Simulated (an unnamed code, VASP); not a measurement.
**Two plane-wave programs on KHF2**

```
K H F
1.0
    -2.80684    2.80684    3.36525
     2.80684   -2.80684    3.36525
     2.80684    2.80684   -3.36525
K H F
2 2 4
Direct
  0.25000 0.25000 0.00000
  0.75000 0.75000 0.00000
  0.50000 0.00000 0.50000
  0.00000 0.50000 0.50000
  0.64343 0.14343 0.78686
  0.14343 0.35657 0.50000
  0.35657 0.85657 0.21314
  0.85657 0.64343 0.50000
```

Alike in both runs: functional r2SCAN; k mesh 8 × 8 × 8; occupations fermi-dirac, width 0.02 eV; no spin polarisation.

The unnamed code relaxed the structure, and its values are those at the end. VASP's run is a single point on that final structure, the one shown.

|  | VASP | unnamed code |
| --- | --- | --- |
| version | VASP 6.6.1 | unnamed code |
| potentials or method | VASP PAW PBE potentials, release 64 (K_sv, H, F) | PAW plane waves |
| plane-wave cutoff (eV) | 520 | 500 |
| valence electrons in the cell | 48 | 48 |

```csv
,VASP,unnamed code,unnamed code less VASP
gap on the k mesh at the Fermi level (eV),7.98,8.00,+0.016
pressure (GPa),0.0,0.0,+0.04
rms of the force components (eV/Å),0.034,0.001,-0.0328
```

VASP's potentials were made for PBE, not for r2SCAN. The functional is the same, so the differences come from potentials, cutoffs and numerics. The unnamed code's warnings: stress scf threshold loose.

Time and hardware:

|  | unnamed code | VASP |
| --- | --- | --- |
| wall time | 44 s | not given |
| run on | 2 threads | 1 core |
| processor | Arm Neoverse V1 | AMD EPYC 7R43 (Zen 3) |
| launch command | `dft run input.yaml --threads 2 --pin off --max-ram 5632MiB --backend cpu --events-out ev --progress --plain --runs-dir out` | `mpirun -np 1 vasp_std > vasp.out` |

Each run was timed once on a host shared with other jobs, which can slow it. The unnamed code's time covers its whole relaxation, of 2 steps. The unnamed code was a development build. These times show the scale of the cost.
